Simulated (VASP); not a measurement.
Here is a VASP 6.6.1 calculation.

File INCAR:

```
ALGO = Normal ; DIPOL = 0.5 0.5 0.616
EDIFF = 1E-6 ; ENCUT = 520
GGA = PE ; GGA_COMPAT = F
IDIPOL = 3 ; ISIF = 2
ISMEAR = 0 ; IVDW = 12
LASPH = T ; LCHARG = F
LDIPOL = T ; LREAL = F
LWAVE = F ; NBANDS = 26
NELM = 120 ; NELMDL = -8
PREC = Accurate ; SIGMA = 0.04
```

File KPOINTS:

```
k-points
0
Gamma
  12 12 1
```

Contents of POSCAR:

```
Hf2CO2
1.0
    3.2860284604      0.0000000000      0.0000000000
   -1.6430142302      2.8457841242      0.0000000000
    0.0000000000      0.0000000000     25.9000000000
O Hf C
2 2 1
Direct
    0.0000000000      0.0000000000      0.5274905056
    0.3333333333      0.6666666667      0.7043638045
    0.3333333333      0.6666666667      0.5624113385
    0.0000000000      0.0000000000      0.6686005858
    0.6666666667      0.3333333333      0.6156631308
```

Potentials or basis: VASP PAW PBE potentials, release 64 (O, Hf_pv, C).

Command:

```console
$ cat potpaw_PBE.64/O/POTCAR potpaw_PBE.64/Hf_pv/POTCAR potpaw_PBE.64/C/POTCAR > POTCAR
$ mpirun -np 1 vasp_std > vasp.out
```

Problem. Predict the band gap on the k mesh.

Solution. 1.07 eV (least direct gap 2.24 eV).

Problem. Estimate the dispersion energy per atom.

Solution. -0.183 eV.

Problem. What does it give for the largest force?

Solution. 0.277 eV/Å.

Forces on the atoms (eV/Å):
```
O    0.000  0.000 -0.122
O    0.000  0.000 -0.174
Hf   0.000  0.000  0.277
Hf   0.000  0.000  0.078
C    0.000  0.000 -0.059
```

Caveat: spin-orbit coupling is left out, which moves the levels of the heavy elements.

The PBE+D3(BJ) single point behind this (5 atoms in its input) took 2.3 min (wall time) on one MPI rank of Intel Xeon Platinum 8375C (Ice Lake). The host was shared with other jobs, which can slow a run.
